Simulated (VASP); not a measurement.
# Sm3Ta (P4/mmm) in VASP: a series of runs

The runs below take Sm3Ta through relaxation of cell and atoms, with PBE.

All numbers are computed with VASP 6.6.1; they aren't measurements. Logs are shortened: lines on timing, memory, paths and dates and some standing lists are left out, and cuts for length are marked.

## Step 1: The cell of the first run

Symmetry: P4/mmm, No. 123, tetragonal system. The conventional cell has a = 3.334 Å, b = 3.334 Å, c = 10.355 Å, α = 90.00°, β = 90.00°, γ = 90.00°. Within 4.2 Å of Sm (site symmetry 4mm) lie 4 Ta at 3.23 Å and 8 Sm at 3.33 to 3.79 Å. Sm (site symmetry 4/mmm) has 12 Sm at 3.33 to 3.79 Å within 4.4 Å. Ta (site symmetry 4/mmm) has 8 Sm at 3.23 Å and 4 Ta at 3.33 Å within 4.2 Å.

## Step 2: Relaxation of cell and atoms, PBE

Input file INCAR:

```
SYSTEM = Sm3Ta
PREC = Accurate ; ENCUT = 500
EDIFF = 1E-7 ; ISMEAR = 0
SIGMA = 0.1 ; LREAL = .False.
LASPH = .True. ; NELM = 200
ALGO = Normal ; ISIF = 3
LWAVE = .False. ; LCHARG = .False.
GGA = PE ; IBRION = 2
NSW = 80 ; EDIFFG = -0.001
GGA_COMPAT = .False. ; NELMIN = 4
LMAXMIX = 6
```

Input file KPOINTS:

```
regular mesh
0
Gamma
  10 10 4
  0 0 0
```

Input file POSCAR:

```
Sm3Ta
1.0
    3.3340475166      0.0000000000      0.0000000000
    0.0000000000      3.3340475166      0.0000000000
    0.0000000000      0.0000000000     10.3551547228
Sm Ta
3 1
Direct
    0.5000000000      0.5000000000      0.7868954480
    0.0000000000      0.0000000000      0.5000000000
    0.5000000000      0.5000000000      0.2131045520
    0.0000000000      0.0000000000      0.0000000000
```

Potentials or basis: VASP PAW PBE potentials, release 64 (Sm_3, Ta_pv), 4f in core.

Launch:

```
$ cat potpaw_PBE.64/Sm_3/POTCAR potpaw_PBE.64/Ta_pv/POTCAR > POTCAR
$ mpirun -np 1 vasp_std > vasp.out
```

OUTCAR:

```text
SYSTEM = Sm3Ta
   PREC = Accurate
   ENCUT = 500
   EDIFF = 1E-7
   ISMEAR = 0
   LREAL = .False.
   LASPH = .True.
   NELM = 200
   ISIF = 3
   GGA = PE
   IBRION = 2
   NSW = 80
   EDIFFG = -0.001
   NELMIN = 4

 ion  position               nearest neighbor table
   1  0.500  0.500  0.787-   4 3.23   4 3.23   4 3.23   4 3.23   2 3.79   2 3.79   2 3.79   2 3.79

   2  0.000  0.000  0.500-   1 3.79   3 3.79   1 3.79   3 3.79   1 3.79   3 3.79   1 3.79   3 3.79

   3  0.500  0.500  0.213-   4 3.23   4 3.23   4 3.23   4 3.23   2 3.79   2 3.79   2 3.79   2 3.79

   4  0.000  0.000  0.000-   1 3.23   3 3.23   1 3.23   3 3.23   1 3.23   3 3.23   1 3.23   3 3.23

  LATTYP: Found a simple tetragonal cell.
 ALAT       =     3.3340475166
 C/A-ratio  =     3.1058809664

  Lattice vectors:

 A1 = (   3.3340475166,   0.0000000000,   0.0000000000)
 A2 = (   0.0000000000,   3.3340475166,   0.0000000000)
 A3 = (   0.0000000000,   0.0000000000,  10.3551547228)

Analysis of symmetry for initial positions (statically):
=====================================================================
 Subroutine PRICEL returns:
 Original cell was already a primitive cell.

 Routine SETGRP: Setting up the symmetry group for a
 simple tetragonal supercell.

 Subroutine GETGRP returns: Found 16 space group operations
 (whereof 16 operations were pure point group operations)
 out of a pool of 16 trial point group operations.

The static configuration has the point symmetry D_4h.

Analysis of symmetry for dynamics (positions and initial velocities):
=====================================================================
 Subroutine PRICEL returns:
 Original cell was already a primitive cell.

 Routine SETGRP: Setting up the symmetry group for a
 simple tetragonal supercell.

 Subroutine GETGRP returns: Found 16 space group operations
 (whereof 16 operations were pure point group operations)
 out of a pool of 16 trial point group operations.

The dynamic configuration has the point symmetry D_4h.

 Subroutine INISYM returns: Found 16 space group operations
 (whereof 16 operations are pure point group operations),
 and found     1 'primitive' translations

----------------------------------------------------------------------------------------

                                     Primitive cell

  volume of cell :     115.1066
[... 99 lines left out ...]
   ISIF   =      3    stress and relaxation
   ISYM   =      2    0-nonsym 1-usesym 2-fastsym
   POTIM  = 0.5000    time-step for ionic-motion
   TEBEG  =    0.0;   TEEND  =   0.0 temperature during run
   PSTRESS=    0.0 pullay stress
   NELECT =      44.0000    total number of electrons
   NUPDOWN=      -1.0000    fix difference up-down
   EMIN   =  10.00;   EMAX   =-10.00  energy-range for DOS
   EFERMI =   0.00;   METHOD = LEGACY
   ISMEAR =     0;   SIGMA  =   0.10  broadening in eV -4-tet -1-fermi 0-gaus
   EFERMI_NEDOS =   21; number of points for ismear=-14 and -15
   IALGO  =     38    algorithm
   IMIX   =      4    mixing-type and parameters
     AMIX     =   0.40;   BMIX     =  1.00
     AMIX_MAG =   1.60;   BMIX_MAG =  1.00
  volume/ion in A,a.u.               =      28.78       194.19
  Fermi-wavevector in a.u.,A,eV,Ry     =   1.188116  2.245214 19.206265  1.411621
  Thomas-Fermi vector in A             =   2.324253
   LORBIT       =      0    0 simple, 1 ext, 2 COOP (PROOUT), +10 PAW based schemes
   GGA     = PE    functional components
   LHFCALC =     F    Hartree Fock is set to
   AEXX    =    0.0000 exact exchange contribution
   IVDW    =     0    specifies the selected vdW correction
   LEPSILON=     F    determine dielectric tensor
   LRPA    =     F    only Hartree local field effects (RPA)
 conjugate gradient relaxation of ions
 non-spin polarized calculation
 Gauss-broadening in eV      SIGMA  =   0.10
  energy-cutoff  :      500.00
  volume of cell :      115.11
 maximum number of plane-waves:      2968
   NGX = 13   NGY = 13   NGZ = 37

--------------------------------------- Ionic step        1  -------------------------------------------

 number of electron      44.0000003 magnetization

 Free energy of the ion-electron system (eV)
  ---------------------------------------------------
  ext. energy  EPLUGINS =         0.00000000
  ---------------------------------------------------
  free energy    TOTEN  =       -24.43298839 eV

  energy without entropy =      -24.40067800  energy(sigma->0) =      -24.41683319

------------------------ aborting loop because EDIFF is reached ----------------------------------------

  FORCE on cell =-STRESS in cart. coord.  units (eV):
  Direction    XX          YY          ZZ          XY          YZ          ZX
  --------------------------------------------------------------------------------------
  -------------------------------------------------------------------------------------
  Total        0.2049225      0.2049225      0.2517121      0.0000000      0.0000000      0.0000000
  in kB        2.8523316      2.8523316      3.5036003      0.0000000      0.0000000      0.0000000
  external PRESSURE =       3.0694212 kB  Pullay stress =       0.0000000 kB
[... 215 lines left out ...]
--------------------------------------- Ionic step        7  -------------------------------------------

 number of electron      44.0000002 magnetization

 Free energy of the ion-electron system (eV)
  ---------------------------------------------------
  ext. energy  EPLUGINS =         0.00000000
  ---------------------------------------------------
  free energy    TOTEN  =       -24.43377470 eV

  energy without entropy =      -24.40127347  energy(sigma->0) =      -24.41752408

 E-fermi :   3.5912     XC(G=0): -10.3545

 val. band max:        3.5827685167   @ k =   0.4000   0.2000   0.2500
 cond. band min:       3.5922605100   @ k =   0.1000   0.0000   0.2500
 fundamental gap:      0.0094919933
 Fermi energy:         3.5912487092

 k-point     1 :       0.0000    0.0000    0.0000
  band No.  band energies     occupation
      1     -37.5657      2.00000
      2     -37.0932      2.00000
      3     -37.0905      2.00000
      4     -30.9426      2.00000
      5     -30.9163      2.00000
      6     -30.9163      2.00000
[... 685 lines left out ...]
     25       4.4399      0.00000
     26       4.6453      0.00000

 [... further k-points ...]

------------------------ aborting loop because EDIFF is reached ----------------------------------------

  FORCE on cell =-STRESS in cart. coord.  units (eV):
  Direction    XX          YY          ZZ          XY          YZ          ZX
  --------------------------------------------------------------------------------------
  -------------------------------------------------------------------------------------
  Total        0.0022247      0.0022247      0.0006537      0.0000000      0.0000000     -0.0000000
  in kB        0.0307554      0.0307554      0.0090373      0.0000000      0.0000000     -0.0000000
  external PRESSURE =       0.0235161 kB  Pullay stress =       0.0000000 kB
[... 19 lines left out ...]
  FREE ENERGIE OF THE ION-ELECTRON SYSTEM (eV)
  ---------------------------------------------------
  free  energy   TOTEN  =       -24.4337747028 eV

  energy  without entropy=      -24.4012734664  energy(sigma->0) =      -24.41752408

 reached required accuracy - stopping structural energy minimisation
```

CONTCAR:

```text
Sm3Ta
   1.00000000000000
     3.3387379009032037    0.0000000000000000   -0.0000000000000000
     0.0000000000000000    3.3387379009032037    0.0000000000000000
    -0.0000000000000000    0.0000000000000000   10.3968845035330535
  Sm              Ta
     3     1
Direct
     0.5000000000000000    0.5000000000000000    0.7876036422411842
     0.0000000000000000    0.0000000000000000    0.5000000000000000
     0.5000000000000000    0.5000000000000000    0.2123963577588158
     0.0000000000000000    0.0000000000000000    0.0000000000000000

  0.00000000E+00  0.00000000E+00  0.00000000E+00
  0.00000000E+00  0.00000000E+00  0.00000000E+00
  0.00000000E+00  0.00000000E+00  0.00000000E+00
  0.00000000E+00  0.00000000E+00  0.00000000E+00
```

It took 5.4 min on 1 thread of Intel Xeon 6975P-C (Granite Rapids), shared host; peak memory 0.32 GiB.

Results:

```yaml
Free_energy: -24.4338 eV
Relaxed_volume: 28.97 Å³/atom
Relaxed_cell: a = 3.339 Å, b = 3.339 Å, c = 10.397 Å, α = 90.00°, β = 90.00°, γ = 90.00°
Space_group_after_relaxing_to_0.1_Å: P4/mmm (No. 123)
Energy_gained_by_relaxing: 0.2 meV/atom
Ionic_steps: 7
Pressure_after_relaxing: 0.0 GPa
Band_gap_on_the_k_mesh: zero (bands 22 and 23 overlap by 1.30 eV)
```

The path:
| step | energy change (eV) | largest force (eV/Å) | pressure (GPa) | volume (Å³) |
| --- | --- | --- | --- | --- |
| 1 | 0.0000 | 0.0013 | 0.31 | 115.11 |
| 2 | -0.0005 | 0.0344 | -0.15 | 116.03 |
| 3 | -0.0006 | 0.0228 | 0.00 | 115.73 |
| 4 | -0.0006 | 0.0197 | 0.00 | 115.75 |
| 5 | -0.0007 | 0.0101 | 0.00 | 115.82 |
| 6 | -0.0008 | 0.0087 | 0.00 | 115.96 |
| 7 | -0.0008 | 0.0001 | 0.00 | 115.90 |

Final structure:
```xyz
4
Lattice="3.3387 0.0000 0.0000 0.0000 3.3387 0.0000 0.0000 0.0000 10.3969" Properties=species:S:1:pos:R:3 pbc="T T T"
Sm    1.6694    1.6694    8.1886
Sm    0.0000    0.0000    5.1984
Sm    1.6694    1.6694    2.2083
Ta    0.0000    0.0000    0.0000
```

Caveat: spin-orbit coupling is left out, which moves the levels of the heavy elements; the 4f electrons are frozen in the core, so they carry no moment and show no levels. Spin polarisation is off, so any magnetic state and its effect on volume and gap are missing.

## Step 3: Relaxation of cell and atoms, PBE

This run uses another cell than the first one, of 28.88 Å³/atom.

Input file INCAR:

```
SYSTEM = Sm3Ta
PREC = Accurate ; ENCUT = 500
EDIFF = 1E-7 ; ISMEAR = 0
SIGMA = 0.1 ; LREAL = .FALSE.
LASPH = .TRUE. ; NELM = 200
ALGO = Normal ; ISIF = 3
LWAVE = .FALSE. ; LCHARG = .FALSE.
GGA = PE ; IBRION = 2
NSW = 100 ; EDIFFG = -0.01
GGA_COMPAT = .FALSE. ; NELMIN = 4
LMAXMIX = 6
```

Input file KPOINTS:

```
regular mesh
0
G
  10 10 4
  0 0 0
```

Input file POSCAR:

```
Sm3Ta
1.0
    3.3536522520      0.0000000000      0.0000000000
    0.0000000000      3.3536522520      0.0000000000
    0.0000000000      0.0000000000     10.2718425762
Sm Ta
3 1
Direct
    0.5000000000      0.5000000000      0.7874321827
    0.0000000000      0.0000000000      0.5000000000
    0.5000000000      0.5000000000      0.2125678173
    0.0000000000      0.0000000000      0.0000000000
```

Potentials or basis: VASP PAW PBE potentials, release 64 (Sm_3, Ta_pv), 4f in core.

Launch:

```
$ cat potpaw_PBE.64/Sm_3/POTCAR potpaw_PBE.64/Ta_pv/POTCAR > POTCAR
$ mpirun -np 1 vasp_std > vasp.out
```

It took 4.3 min on 1 thread of Intel Xeon 6975P-C (Granite Rapids), shared host; peak memory 0.32 GiB.

The run converged. Its results:

```yaml
Free_energy: -24.4338 eV
Relaxed_volume: 28.97 Å³/atom
Relaxed_cell: a = 3.340 Å, b = 3.340 Å, c = 10.387 Å, α = 90.00°, β = 90.00°, γ = 90.00°
Space_group_after_relaxing_to_0.1_Å: P4/mmm (No. 123)
Energy_gained_by_relaxing: 0.5 meV/atom
Ionic_steps: 5
Pressure_after_relaxing: 0.0 GPa
Largest_force_after_relaxing: 0.009 eV/Å
Band_gap_on_the_k_mesh: zero (bands 22 and 23 overlap by 1.31 eV)
```

Forces on the atoms (eV/Å):
```
Sm   0.000  0.000  0.009
Sm   0.000  0.000  0.000
Sm   0.000  0.000 -0.009
Ta   0.000  0.000  0.000
```

The path:
| step | energy change (eV) | largest force (eV/Å) | pressure (GPa) | volume (Å³) |
| --- | --- | --- | --- | --- |
| 1 | 0.0000 | 0.0203 | 0.19 | 115.53 |
| 2 | -0.0009 | 0.0087 | -0.11 | 116.11 |
| 3 | -0.0009 | 0.0126 | -0.15 | 116.19 |
| 4 | -0.0016 | 0.0109 | -0.09 | 116.04 |
| 5 | -0.0020 | 0.0091 | -0.01 | 115.86 |

Final structure:
```yaml
crystal:
  lattice:
    - [3.33994, 0.00000, 0.00000]
    - [0.00000, 3.33994, 0.00000]
    - [0.00000, 0.00000, 10.38664]
  atoms:
    - { symbol: Sm, position: [0.50000, 0.50000, 0.78734] }
    - { symbol: Sm, position: [0.00000, 0.00000, 0.50000] }
    - { symbol: Sm, position: [0.50000, 0.50000, 0.21266] }
    - { symbol: Ta, position: [0.00000, 0.00000, 0.00000] }
```

Levels at points of the mesh, in eV from the Fermi level:
| k point | band 19 | band 20 | band 21 | band 22 | band 23 | band 24 | band 25 | band 26 |
| --- | --- | --- | --- | --- | --- | --- | --- | --- |
| (0.00, 0.00, 0.00) | -2.55 | -2.06 | -0.57 | -0.32 | 0.50 | 0.98 | 1.00 | 1.00 |
| (0.50, 0.00, 0.00) | -1.21 | -0.53 | -0.20 | -0.13 | 0.48 | 0.56 | 0.61 | 0.83 |
| (0.50, 0.50, 0.00) | -1.77 | -1.62 | -1.50 | -0.14 | -0.14 | 0.19 | 0.19 | 1.86 |
| (0.00, 0.00, 0.50) | -2.21 | -2.04 | -0.84 | 0.12 | 0.65 | 0.79 | 1.03 | 1.03 |
| (0.50, 0.00, 0.50) | -1.64 | -0.09 | 0.13 | 0.36 | 0.55 | 0.62 | 0.85 | 0.85 |
| (0.50, 0.50, 0.50) | -1.84 | -1.57 | -1.57 | -0.95 | -0.95 | 1.37 | 1.37 | 2.54 |

Caveat: spin-orbit coupling is left out, which moves the levels of the heavy elements; the 4f electrons are frozen in the core, so they carry no moment and show no levels. Spin polarisation is off, so any magnetic state and its effect on volume and gap are missing.
